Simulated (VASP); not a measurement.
CrGa7N8 (a cell with a defect), 16 atoms in the cell. The cell holds a defect, 16 atoms: a = 3.985 Å, b = 7.970 Å, c = 3.985 Å, α = 90.00°, β = 90.00°, γ = 90.00°. 

```yaml
Program: VASP 6.6.1
Task: single point
Functional: LDA
Potentials_or_basis: VASP PAW LDA potentials, release 64 (Ga_d, N, Cr_pv)
Cutoff: 520 eV
k_mesh: 2 × 1 × 2
Occupations: fermi-dirac, width 0.01 eV
Spin: collinear spin
Starting_moments: "[0.01, 0.01, 0.0, 0.01, 0.01, 0.01, 0.0, 0.0, 0.0, 0.0, 0.02, 0.01, 0.01, 0.0, 0.02, 2.59] μB"
Hubbard_terms: Cr d U = 3.7 eV
Dipole_correction: no
Further_INCAR_settings: ALGO = Normal; EDIFF = 1e-06; NBANDS = 90; ISYM = 0
```

Potentials or basis: VASP PAW LDA potentials, release 64 (Ga_d, N, Cr_pv).

Run with:

```sh
$ cat potpaw_LDA.64/Ga_d/POTCAR potpaw_LDA.64/N/POTCAR potpaw_LDA.64/Cr_pv/POTCAR > POTCAR
$ mpirun -np 1 vasp_std > vasp.out
```

Hardware: 1 thread of Intel Xeon 8259CL (shared host).

Problem. Estimate the wall time of this run.

Solution. Run time: 6.2 min on 1 thread of Intel Xeon 8259CL (shared host), peak memory 0.24 GiB. Counts: scf iterations 28, k points 4.
